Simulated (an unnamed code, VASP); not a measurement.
# Two plane-wave programs on Ti

Contents of INCAR:

```
SYSTEM = Ti
PREC = Accurate ; ENCUT = 500
EDIFF = 1E-6 ; ISMEAR = 0
SIGMA = 0.1 ; LREAL = .FALSE.
LASPH = .TRUE. ; NELM = 120
ALGO = Normal ; ISIF = 2
LWAVE = .FALSE. ; LCHARG = .FALSE.
GGA = PE ; NBANDS = 71
GGA_COMPAT = .FALSE.
```

The input KPOINTS:

```
regular mesh
0
G
  7 5 8
  0 0 0
```

POSCAR

```
Ti
1.0
    5.0976115225      0.0000000000      0.0000000000
   -2.5488057613      7.6464172838      0.0000000000
    0.0000000000      0.0000000000      4.5677715366
Ti
10
Direct
    0.7264521597      0.7999502624      0.2500000000
    0.5264521597      0.3999502624      0.2500000000
    0.1264521597      0.5999502624      0.2500000000
    0.3264521597     -0.0000497376      0.2500000000
    0.9264521597      0.1999502624      0.2500000000
    0.4735478403      0.6000497376      0.7500000000
    0.2735478403      0.2000497376      0.7500000000
    0.8735478403      0.4000497376      0.7500000000
    0.0735478403      0.8000497376      0.7500000000
    0.6735478403      0.0000497376      0.7500000000
```

Input for the unnamed code:

```yaml
crystal:
  lattice:
    - [5.0976115225, 0.0, 0.0]
    - [-2.5488057613, 7.6464172838, 0.0]
    - [0.0, 0.0, 4.5677715366]
  atoms:
    - { symbol: Ti, position: [0.7264521597, 0.7999502624, 0.25] }
    - { symbol: Ti, position: [0.5264521597, 0.3999502624, 0.25] }
    - { symbol: Ti, position: [0.1264521597, 0.5999502624, 0.25] }
    - { symbol: Ti, position: [0.3264521597, -4.97376e-05, 0.25] }
    - { symbol: Ti, position: [0.9264521597, 0.1999502624, 0.25] }
    - { symbol: Ti, position: [0.4735478403, 0.6000497376, 0.75] }
    - { symbol: Ti, position: [0.2735478403, 0.2000497376, 0.75] }
    - { symbol: Ti, position: [0.8735478403, 0.4000497376, 0.75] }
    - { symbol: Ti, position: [0.0735478403, 0.8000497376, 0.75] }
    - { symbol: Ti, position: [0.6735478403, 4.97376e-05, 0.75] }
basis:
  ecutwfc: 420
kpoints:
  mp_grid: { grid: [7, 5, 8] }
hamiltonian:
  xc: pbe
scf:
  occupations: { method: gaussian, width: 0.1 }
output:
  forces: true
  stress: true
  eigenvalues: true
```

Change from the starting cell: band edges of the strained film's bulk.

Alike in both runs: task single point; functional PBE; k mesh 7 × 5 × 8; occupations gaussian, width 0.1 eV; no spin polarisation.

```csv
,VASP,unnamed code
version,VASP 6.6.1,unnamed code
potentials or method,"VASP PAW PBE potentials, release 64 (Ti_sv)","scalar-relativistic, plane waves, PAW"
plane-wave cutoff (eV),500,420
valence electrons in the cell,120,120
```

The unnamed code gave:

- gap on the k mesh at the Fermi level (eV): none
- pressure (GPa): -2.4
- traceless stress, the component that is largest in VASP (GPa): 2.36

Question: Estimate VASP's values.

Answer: gap on the k mesh at the Fermi level (eV): none; pressure (GPa): -2.7; traceless stress, the component that is largest in VASP (GPa): 2.34.

A gap of «none» marks a metal or a gap that the smearing closes.

Cost of the runs:

|  | unnamed code | VASP |
| --- | --- | --- |
| wall time | 16 s | not given |
| run on | 8 threads | 1 core |
| processor | Arm Neoverse V1 | virtual AMD Turin |
| launch command | `dft run input.yaml --threads 8 --pin off --max-ram 20480MiB --backend cpu --events-out ev --progress --plain --runs-dir out` | `mpirun -np 1 vasp_std > vasp.out` |

Each time is that of a single run on a host shared with other jobs, which can slow it. A run may also have computed things that aren't shown. The unnamed code was a development build. These times show the scale of the cost.
